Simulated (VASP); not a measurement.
# Si13Ge3 (P1) in VASP: further runs, part 2 of 2

VASP 6.6.1.

### Step 3. Single point, HSE06

This run uses another cell than the first one, of 20.49 Å³/atom.

Input file POSCAR:

```
Si13Ge3
1.0
   10.9462990000      0.0000000000      0.0000000000
    0.0000000000     10.9462990000      0.0000000000
    0.0000000000      0.0000000000     10.9462990000
Si Ge
52 12
Direct
    0.9988740000      0.0021830000      0.0010420000
    0.9968960000      0.4966540000      0.9973240000
    0.0020780000      0.5003210000      0.4986160000
    0.5006810000      0.9998590000      0.9999210000
    0.4980990000      0.0012670000      0.5024960000
    0.5003540000      0.4987120000      0.9999150000
    0.1239750000      0.1266060000      0.1246550000
    0.1275570000      0.1266830000      0.6272610000
    0.1250610000      0.6247360000      0.6251400000
    0.6233580000      0.1273420000      0.1224590000
    0.6237810000      0.1260390000      0.6245370000
    0.6252470000      0.6236360000      0.1250710000
    0.6269030000      0.6268440000      0.6283380000
    0.2500770000      0.2499470000      0.0002250000
    0.2478290000      0.2486420000      0.4986170000
    0.2506300000      0.7493240000      0.5011500000
    0.7495620000      0.2511250000      0.9998710000
    0.7480230000      0.2484840000      0.4978930000
    0.7492000000      0.7487370000      0.0000260000
    0.7510290000      0.7470710000      0.5023620000
    0.3757140000      0.3742190000      0.1252420000
    0.3794440000      0.8757820000      0.1253870000
    0.3750830000      0.8751720000      0.6256730000
    0.8745750000      0.3747420000      0.1248520000
    0.8743890000      0.8753320000      0.1214660000
    0.8747080000      0.8714320000      0.6250460000
    0.2527130000      0.0022570000      0.7486350000
    0.2519370000      0.4964170000      0.2517080000
    0.2478630000      0.5011960000      0.7519690000
    0.7506730000      0.4991670000      0.2490620000
    0.7483960000      0.5008220000      0.7520400000
    0.3770030000      0.1275670000      0.3773230000
    0.3759700000      0.1246970000      0.8765130000
    0.3730900000      0.6261010000      0.3733430000
    0.3778830000      0.6226710000      0.8729200000
    0.8762720000      0.1281130000      0.3750850000
    0.8766070000      0.1276100000      0.8776300000
    0.8731230000      0.6224440000      0.3770680000
    0.8741200000      0.6243020000      0.8753710000
    0.9999670000      0.2515480000      0.2493960000
    0.0025510000      0.2488600000      0.7522160000
    0.9977640000      0.7467270000      0.7483130000
    0.5000300000      0.2499550000      0.2493360000
    0.5013720000      0.2486640000      0.7526060000
    0.4987040000      0.7472750000      0.2480320000
    0.5000770000      0.7501740000      0.7499090000
    0.1254810000      0.3743600000      0.3748690000
    0.1254850000      0.3749280000      0.8758760000
    0.1272750000      0.8738190000      0.3771740000
    0.6269730000      0.3735820000      0.3719150000
    0.6253330000      0.3751930000      0.8757070000
    0.6234610000      0.8732560000      0.8768890000
    0.0007810000      0.0000810000      0.5016160000
    0.5026850000      0.5017740000      0.4984100000
    0.1245690000      0.6195510000      0.1246400000
    0.2540800000      0.7498560000      0.9994420000
    0.3733100000      0.3736210000      0.6268240000
    0.8751520000      0.3744410000      0.6254290000
    0.2516960000      0.0005680000      0.2505830000
    0.7507190000      0.0023400000      0.2479540000
    0.7503860000      0.9996400000      0.7511150000
    0.9980690000      0.7506070000      0.2517210000
    0.1233690000      0.8769580000      0.8720170000
    0.6232100000      0.8727940000      0.3771760000
```

Input file INCAR.step1:

```
PREC = Accurate ; ENCUT = 520
EDIFF = 1E-5 ; ISMEAR = -1
SIGMA = 0.05 ; LREAL = Auto
LASPH = True ; NELM = 100
ALGO = Normal ; ISIF = 2
LWAVE = True ; GGA = PE
NBANDS = 226 ; LUSENCCL = False
```

Input file INCAR.step2:

```
PREC = Accurate ; ENCUT = 520
EDIFF = 1E-6 ; ISMEAR = -1
SIGMA = 0.05 ; LREAL = Auto
LASPH = True ; NELM = 100
ALGO = Normal ; ISIF = 2
LWAVE = False ; LCHARG = True
GGA = PE ; LHFCALC = True
HFSCREEN = 0.2079 ; PRECFOCK = Fast
LELF = True ; LVHAR = True
ISTART = 1 ; NBANDS = 226
LUSENCCL = False
```

Input file KPOINTS:

```
Automatic mesh
0
Gamma
  1 1 1
```

Potentials or basis: VASP PAW PBE potentials, release 64 (Si, Ge_d).

The run is started by

```
cat potpaw_PBE.64/Si/POTCAR potpaw_PBE.64/Ge_d/POTCAR > POTCAR
cp INCAR.step1 INCAR
mpirun -np 1 vasp_gam > vasp.out
cp INCAR.step2 INCAR
mpirun -np 1 vasp_gam > vasp.out
```

It took 8.5 min on 1 × NVIDIA H100 80GB with 1 thread of AMD EPYC 7R13 (Zen 3), shared host; peak memory 1.7 GiB.

It converged, with:

```yaml
Free_energy: -383.9782 eV
Pressure: 0.8 GPa
Largest_force: 0.109 eV/Å
Band_gap_on_the_k_mesh: 1.21 eV
```

Forces in eV/Å, atoms in the order of the input:
```
Si  -0.002  0.016  0.011
Si   0.061  0.010  0.059
Si   0.010  0.023  0.013
Si   0.026  0.046  0.032
Si   0.008  0.037  0.019
Si   0.034  0.019  0.024
Si  -0.040  0.012 -0.027
Si  -0.049 -0.050 -0.050
Si  -0.006 -0.039 -0.041
Si  -0.030 -0.016 -0.013
Si  -0.038 -0.014 -0.009
Si  -0.026 -0.032 -0.040
Si  -0.023 -0.024 -0.080
Si   0.033  0.034  0.027
Si   0.057  0.055  0.076
Si   0.008  0.042  0.016
Si   0.031  0.037  0.043
Si   0.042  0.047  0.043
Si   0.027  0.032 -0.002
Si   0.015  0.000  0.033
Si  -0.032 -0.031 -0.026
Si  -0.013 -0.042 -0.046
Si  -0.012 -0.027 -0.017
Si  -0.057 -0.041 -0.061
Si   0.012 -0.010  0.005
Si   0.008 -0.032  0.001
Si   0.022  0.028  0.027
Si   0.000  0.022  0.010
Si   0.034  0.015  0.012
Si   0.006  0.022  0.058
Si   0.026  0.036  0.053
Si  -0.039 -0.063 -0.053
Si  -0.023 -0.022 -0.052
Si   0.020 -0.037 -0.014
Si  -0.024  0.020  0.003
Si  -0.032 -0.021 -0.051
Si  -0.031 -0.048 -0.044
Si  -0.002 -0.001 -0.016
Si  -0.061 -0.032 -0.034
Si   0.043  0.013  0.044
Si   0.039  0.033  0.043
Si   0.019  0.067  0.011
Si   0.053  0.037  0.015
Si   0.034 -0.002  0.016
Si   0.025  0.041  0.054
Si   0.013  0.013  0.043
Si  -0.038 -0.030 -0.042
Si  -0.049 -0.049 -0.038
Si  -0.018 -0.026  0.010
Si  -0.022 -0.033 -0.034
Si  -0.025 -0.049 -0.013
Si  -0.030 -0.031 -0.002
Ge   0.029  0.027  0.031
Ge  -0.006  0.036  0.014
Ge   0.029  0.013  0.011
Ge   0.014 -0.036 -0.026
Ge  -0.030 -0.025 -0.019
Ge  -0.024 -0.022 -0.031
Ge   0.026  0.036  0.029
Ge   0.006  0.013  0.003
Ge   0.022  0.025  0.007
Ge  -0.027 -0.012  0.002
Ge  -0.015  0.004  0.004
Ge  -0.004 -0.017 -0.023
```

Stress tensor (GPa, compression positive):
```
 0.79 -0.07 -0.06
-0.07  0.78 -0.04
-0.06 -0.04  0.79
```

Levels at points of the mesh, in eV from the valence-band top:
| k point | band 184 | band 185 | band 186 | band 187 | band 188 | band 189 | band 190 | band 191 | band 192 | band 193 |
| --- | --- | --- | --- | --- | --- | --- | --- | --- | --- | --- |
| (0.00, 0.00, 0.00) | -1.30 | -1.25 | -0.03 | -0.02 | 0.00 | 1.21 | 1.23 | 1.28 | 1.29 | 1.35 |

Caveat: the k points lie up to 0.57 Å⁻¹ apart; the PAW data sets were made with another functional, which shifts forces and pressure a little.
